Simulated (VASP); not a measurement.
# Ni (P6_3/mmc) in VASP: further runs

The runs below take Ni through single point, with RPBE.

Program: VASP 6.6.1. These are calculated values, not measurements. Logs are shortened: lines on timing, memory, paths and dates and some standing lists are left out, and cuts for length are marked.

### Step 1. The cell of the first run

It takes space group P6_3/mmc (No. 194, hexagonal). The conventional cell has a = 2.547 Å, b = 2.547 Å, c = 4.170 Å, α = 90.00°, β = 90.00°, γ = 120.00°. Ni (site symmetry -6m2) has 12 Ni at 2.55 Å within 3.4 Å.

### Step 2. Single point, RPBE, collinear spin, ferromagnetic start (volume scaled by 1.04)

Contents of INCAR:

```
ALGO = Normal
EDIFF = 1E-6
ENCUT = 520
GGA = RP
ISIF = 2
ISMEAR = -1
ISPIN = 2
LASPH = True
LCHARG = False
LMAXMIX = 4
LORBIT = 11
LREAL = False
LWAVE = False
MAGMOM = 0.71 0.71
NBANDS = 21
NELM = 150
PREC = Accurate
SIGMA = 0.05
```

Contents of KPOINTS:

```
k-points
0
Gamma
  16 16 9
```

Contents of POSCAR:

```
Ni
1.0
    2.5467270483      0.0000000000      0.0000000000
   -1.2733635241      2.2055303203      0.0000000000
    0.0000000000      0.0000000000      4.1702174131
Ni
2
Direct
    0.3333333333      0.6666666667      0.2500000000
    0.6666666667      0.3333333333      0.7500000000
```

Potentials or basis: VASP PAW PBE potentials, release 64 (Ni).

Run with:

```bash
$ cat potpaw_PBE.64/Ni/POTCAR > POTCAR
$ mpirun -np 1 vasp_std > vasp.out
```

OUTCAR:

```text
EDIFF = 1E-6
   ENCUT = 520
   GGA = RP
   ISIF = 2
   ISMEAR = -1
   ISPIN = 2
   LASPH = True
   LORBIT = 11
   LREAL = False
   NELM = 150
   PREC = Accurate

 ion  position               nearest neighbor table
   1  0.333  0.667  0.250-   2 2.55   2 2.55   2 2.55   2 2.55   2 2.55   2 2.55
   2  0.667  0.333  0.750-   1 2.55   1 2.55   1 2.55   1 2.55   1 2.55   1 2.55

  LATTYP: Found a hexagonal cell.
 ALAT       =     2.5467270483
 C/A-ratio  =     1.6374811018

  Lattice vectors:

 A1 = (   2.5467270483,   0.0000000000,   0.0000000000)
 A2 = (  -1.2733635241,   2.2055303203,   0.0000000000)
 A3 = (   0.0000000000,   0.0000000000,   4.1702174131)

Analysis of symmetry for initial positions (statically):
=====================================================================
 Subroutine PRICEL returns:
 Original cell was already a primitive cell.

 Routine SETGRP: Setting up the symmetry group for a
 hexagonal supercell.

 Subroutine GETGRP returns: Found 24 space group operations
 (whereof 12 operations were pure point group operations)
 out of a pool of 24 trial point group operations.

The static configuration has the point symmetry D_3d.
 The point group associated with its full space group is D_6h.

Analysis of symmetry for dynamics (positions and initial velocities):
=====================================================================
 Subroutine PRICEL returns:
 Original cell was already a primitive cell.

 Routine SETGRP: Setting up the symmetry group for a
 hexagonal supercell.

 Subroutine GETGRP returns: Found 24 space group operations
 (whereof 12 operations were pure point group operations)
 out of a pool of 24 trial point group operations.

The dynamic configuration has the point symmetry D_3d.
 The point group associated with its full space group is D_6h.

Analysis of structural, dynamic, and magnetic symmetry:
=====================================================================
 Subroutine PRICEL returns:
 Original cell was already a primitive cell.

 Routine SETGRP: Setting up the symmetry group for a
 hexagonal supercell.

 Subroutine GETGRP returns: Found 24 space group operations
 (whereof 12 operations were pure point group operations)
 out of a pool of 24 trial point group operations.

The overall configuration has the point symmetry D_3d.
 The point group associated with its full space group is D_6h.

 Subroutine INISYM returns: Found 24 space group operations
 (whereof 12 operations are pure point group operations),
 and found     1 'primitive' translations

----------------------------------------------------------------------------------------

[... 110 lines left out ...]
   IMIX   =      4    mixing-type and parameters
     AMIX     =   0.40;   BMIX     =  1.00
     AMIX_MAG =   1.60;   BMIX_MAG =  1.00
  volume/ion in A,a.u.               =      11.71        79.04
  Fermi-wavevector in a.u.,A,eV,Ry     =   1.553103  2.934938 32.818985  2.412127
  Thomas-Fermi vector in A             =   2.657382
   LORBIT       =     11    0 simple, 1 ext, 2 COOP (PROOUT), +10 PAW based schemes
   GGA     = RP    functional components
   LHFCALC =     F    Hartree Fock is set to
   AEXX    =    0.0000 exact exchange contribution
   IVDW    =     0    specifies the selected vdW correction
   LEPSILON=     F    determine dielectric tensor
   LRPA    =     F    only Hartree local field effects (RPA)
 spin polarized calculation
  energy-cutoff  :      520.00
  volume of cell :       23.42
 maximum number of plane-waves:       646
 NGX is ok and might be reduce to    20
   NGX =  9   NGY =  9   NGZ = 15

 number of electron      20.0000007 magnetization       1.3418625

 Free energy of the ion-electron system (eV)
  ---------------------------------------------------
  ext. energy  EPLUGINS =         0.00000000
  ---------------------------------------------------
  free energy    TOTEN  =        -9.85088817 eV

  energy without entropy =       -9.80997603  energy(sigma->0) =       -9.83043210

 E-fermi :   8.5607     XC(G=0): -12.7003

 val. band max:        8.5602795611   @ k =   0.0625   0.0000   0.1111
 cond. band min:       8.5614892549   @ k =   0.4375   0.0000   0.3333
 fundamental gap:      0.0012096937
 Fermi energy:         8.5606626920

 spin component 1

 k-point     1 :       0.0000    0.0000    0.0000
  band No.  band energies     occupation
      1       0.0323      1.00000
      2       4.0811      1.00000
      3       6.2585      1.00000
      4       6.3458      1.00000
      5       6.3458      1.00000
      6       6.5810      1.00000
[... 565 lines left out ...]
     20      35.7672      0.00000
     21      38.7603      0.00000

 [... further k-points ...]

 spin component 2

 k-point     1 :       0.0000    0.0000    0.0000
  band No.  band energies     occupation
      1      -0.0295      1.00000
      2       4.5112      1.00000
      3       7.0265      1.00000
      4       7.0760      1.00000
      5       7.0760      1.00000
      6       7.3310      1.00000
[... 565 lines left out ...]
     20      35.8044      0.00000
     21      38.6610      0.00000

 [... further k-points ...]
[... 5 lines left out ...]
  --------------------------------------------------------------------------------------
  -------------------------------------------------------------------------------------
  Total       -0.9272968     -0.9272968     -0.8755510     -0.0000000      0.0000000      0.0000000
  in kB      -63.4271517    -63.4271517    -59.8877343     -0.0000000      0.0000000      0.0000000
  external PRESSURE =     -62.2473459 kB  Pullay stress =       0.0000000 kB

 VOLUME and BASIS-vectors are now :
 -----------------------------------------------------------------------------
  energy-cutoff  :      520.00
  volume of cell :       23.42
      direct lattice vectors                 reciprocal lattice vectors
     2.546727048  0.000000000  0.000000000     0.392660847  0.226702846  0.000000000
    -1.273363524  2.205530320  0.000000000     0.000000000  0.453405692  0.000000000
     0.000000000  0.000000000  4.170217413     0.000000000  0.000000000  0.239795651

 POSITION                                       TOTAL-FORCE (eV/Angst)
 -----------------------------------------------------------------------------------
     -0.00000      1.47035      1.04255        -0.000000     -0.000000      0.000000
      1.27336      0.73518      3.12766         0.000000      0.000000      0.000000
 -----------------------------------------------------------------------------------
    total drift:                               -0.000000      0.000000     -0.000000

  FREE ENERGIE OF THE ION-ELECTRON SYSTEM (eV)
  ---------------------------------------------------
  free  energy   TOTEN  =        -9.8508881704 eV

  energy  without entropy=       -9.8099760255  energy(sigma->0) =       -9.83043210

 total charge

# of ion       s       p       d       tot
------------------------------------------
    1        0.466   0.435   8.281   9.182
    2        0.466   0.435   8.281   9.182
--------------------------------------------------
tot          0.931   0.870  16.562  18.363

 magnetization (x)

# of ion       s       p       d       tot
------------------------------------------
    1       -0.005  -0.025   0.720   0.691
    2       -0.005  -0.025   0.720   0.691
--------------------------------------------------
tot         -0.009  -0.049   1.440   1.381
```

OSZICAR:

```text
N       E                     dE             d eps       ncg     rms          rms(c)
DAV:   1     0.971322552051E+02    0.97132E+02   -0.88784E+03 13421   0.132E+03
DAV:   2    -0.619826814558E+01   -0.10333E+03   -0.95471E+02 12875   0.231E+02
DAV:   3    -0.116140403866E+02   -0.54158E+01   -0.51853E+01 14475   0.608E+01
DAV:   4    -0.116800781258E+02   -0.66038E-01   -0.65985E-01 14580   0.639E+00
DAV:   5    -0.116818680516E+02   -0.17899E-02   -0.17899E-02 14668   0.105E+00    0.128E+01
DAV:   6    -0.105996666995E+02    0.10822E+01   -0.72344E+00 14624   0.562E+01    0.935E+00
DAV:   7    -0.987541926356E+01    0.72425E+00   -0.16674E+00 14406   0.237E+01    0.250E+00
DAV:   8    -0.985635003374E+01    0.19069E-01   -0.13271E-02 16383   0.127E+00    0.131E+00
DAV:   9    -0.985191418418E+01    0.44358E-02   -0.88185E-04 19845   0.413E-01    0.385E-01
DAV:  10    -0.985088668066E+01    0.10275E-02   -0.18450E-04 19507   0.266E-01    0.901E-02
DAV:  11    -0.985089736783E+01   -0.10687E-04   -0.92134E-05 18180   0.147E-01    0.403E-02
DAV:  12    -0.985088898261E+01    0.83852E-05   -0.80893E-06 18734   0.448E-02    0.253E-02
DAV:  13    -0.985088817040E+01    0.81221E-06   -0.24498E-06 13433   0.198E-02
   1 F= -.98508882E+01 E0= -.98304321E+01  d E =-.409121E-01  mag=     1.3427
```

Run time: 1.7 min. Hardware: 1 thread of Intel Xeon 6975P-C, shared host; peak memory 0.22 GiB.

Results:

```
Free energy                                           : -9.8509 eV
Pressure                                              : -6.2 GPa
Net moment                                            : 1.34 μB per cell
Site moments                                          : Ni +0.69 μB
Valence electrons inside the program's atomic spheres : Ni 9.18
```

Levels at points of the mesh, in eV from the Fermi level:
Spin up:
```
           k point  band 7  band 8  band 9  band 10  band 11  band 12  band 13  band 14  band 15  band 16
(0.00, 0.00, 0.00)   -1.98   -1.62   -1.62    -0.78    -0.78    -0.21     5.11    21.90    23.20    23.20
(0.50, 0.00, 0.00)   -1.95   -0.70   -0.62    -0.59     1.02     2.74     8.85     9.31    11.76    12.44
```
Spin down:
```tsv
k point	band 5	band 6	band 7	band 8	band 9	band 10	band 11	band 12	band 13	band 14
(0.00, 0.00, 0.00)	-1.48	-1.23	-1.23	-0.89	-0.89	-0.31	-0.01	-0.01	5.52	21.71
(0.50, 0.00, 0.00)	-1.58	-1.54	-1.21	0.13	0.16	0.25	1.50	3.13	8.94	9.40
```

Caveat: the cell differs from its parent crystal (volume scaled by 1.04); the PAW data sets were made with another functional, which shifts forces and pressure a little.

### Step 3. Single point, RPBE

This run uses another cell than the first one, of 11.21 Å³/atom, 0.957 times its volume.

Contents of INCAR:

```
SYSTEM = Ni
PREC = Accurate ; ENCUT = 520
EDIFF = 1E-6 ; ISMEAR = -1
SIGMA = 0.1 ; LREAL = .FALSE.
LASPH = .TRUE. ; NELM = 100
ALGO = Normal ; ISIF = 2
LWAVE = .FALSE. ; LCHARG = .TRUE.
GGA = RP ; LELF = .TRUE.
LVHAR = .TRUE. ; NBANDS = 17
```

Contents of KPOINTS:

```
regular mesh
0
G
  24 24 13
  0 0 0
```

Contents of POSCAR:

```
Ni
1.0
    2.5066113297      0.0000000000      0.0000000000
   -1.2533056649      2.1707890889      0.0000000000
    0.0000000000      0.0000000000      4.1203743074
Ni
2
Direct
    0.3333333333      0.6666666667      0.2500000000
    0.6666666667      0.3333333333      0.7500000000
```

Potentials or basis: VASP PAW PBE potentials, release 64 (Ni).

Run with:

```bash
$ cat potpaw_PBE.64/Ni/POTCAR > POTCAR
$ mpirun -np 1 vasp_std > vasp.out
```

OUTCAR:

```text
SYSTEM = Ni
   PREC = Accurate
   ENCUT = 520
   EDIFF = 1E-6
   ISMEAR = -1
   LREAL = .FALSE.
   LASPH = .TRUE.
   NELM = 100
   ISIF = 2
   GGA = RP

 ion  position               nearest neighbor table
   1  0.333  0.667  0.250-   2 2.52   2 2.52   2 2.52   2 2.52   2 2.52   2 2.52
   2  0.667  0.333  0.750-   1 2.52   1 2.52   1 2.52   1 2.52   1 2.52   1 2.52

  LATTYP: Found a hexagonal cell.
 ALAT       =     2.5066113297
 C/A-ratio  =     1.6438026345

  Lattice vectors:

 A1 = (   2.5066113297,   0.0000000000,   0.0000000000)
 A2 = (  -1.2533056649,   2.1707890889,   0.0000000000)
 A3 = (   0.0000000000,   0.0000000000,   4.1203743074)

Analysis of symmetry for initial positions (statically):
=====================================================================
 Subroutine PRICEL returns:
 Original cell was already a primitive cell.

 Routine SETGRP: Setting up the symmetry group for a
[... 157 lines left out ...]
 NGX is ok and might be reduce to    20
   NGX =  9   NGY =  9   NGZ = 15

 number of electron      20.0000012 magnetization

 Free energy of the ion-electron system (eV)
  ---------------------------------------------------
  ext. energy  EPLUGINS =         0.00000000
  ---------------------------------------------------
  free energy    TOTEN  =        -9.84658515 eV

  energy without entropy =       -9.65283733  energy(sigma->0) =       -9.74971124

 E-fermi :   8.9577     XC(G=0): -12.9522

 val. band max:        8.9575577355   @ k =   0.4583   0.0417   0.2308
 cond. band min:       8.9578668548   @ k =   0.2917   0.2083   0.1538
 fundamental gap:      0.0003091193
 Fermi energy:         8.9576532911

 k-point     1 :       0.0000    0.0000    0.0000
  band No.  band energies     occupation
      1       0.2928      2.00000
      2       4.6737      2.00000
      3       7.1422      2.00000
      4       7.2238      2.00000
      5       7.2238      2.00000
      6       7.4839      2.00000
[... 457 lines left out ...]
      4       6.9332      2.00000
      5       7.1508      2.00000
      6       7.2130      2.00000
[... 9 lines left out ...]
     16      22.2470      0.00000
     17      23.4261      0.00000

 [... further k-points ...]
[... 5 lines left out ...]
  --------------------------------------------------------------------------------------
  -------------------------------------------------------------------------------------
  Total        0.0509522      0.0509522      0.0333980     -0.0000000      0.0000000      0.0000000
  in kB        3.6410974      3.6410974      2.3866574     -0.0000000      0.0000000      0.0000000
  external PRESSURE =       3.2229507 kB  Pullay stress =       0.0000000 kB

 VOLUME and BASIS-vectors are now :
 -----------------------------------------------------------------------------
  energy-cutoff  :      520.00
  volume of cell :       22.42
      direct lattice vectors                 reciprocal lattice vectors
     2.506611330  0.000000000  0.000000000     0.398944977  0.230330990  0.000000000
    -1.253305665  2.170789089  0.000000000     0.000000000  0.460661980  0.000000000
     0.000000000  0.000000000  4.120374307     0.000000000  0.000000000  0.242696397

 POSITION                                       TOTAL-FORCE (eV/Angst)
 -----------------------------------------------------------------------------------
     -0.00000      1.44719      1.03009        -0.000000      0.000000      0.000000
      1.25331      0.72360      3.09028         0.000000     -0.000000      0.000000
 -----------------------------------------------------------------------------------
    total drift:                               -0.000000      0.000000     -0.000000

  FREE ENERGIE OF THE ION-ELECTRON SYSTEM (eV)
  ---------------------------------------------------
  free  energy   TOTEN  =        -9.8465851548 eV

  energy  without entropy=       -9.6528373293  energy(sigma->0) =       -9.74971124
```

Run time: 99 s. Hardware: 1 thread of AMD EPYC 7R43 (Zen 3), shared host; peak memory 0.21 GiB.

What came out:

```
Free energy            : -9.8466 eV
Pressure               : 0.3 GPa
Band gap on the k mesh : zero (band 10 reaches 9.03 eV, above the bottom of band 11 at 8.56 eV)
```

Caveat: the PAW data sets were made with another functional, which shifts forces and pressure a little; the run has no spin polarisation.

(Continued in part 2 of 2.)
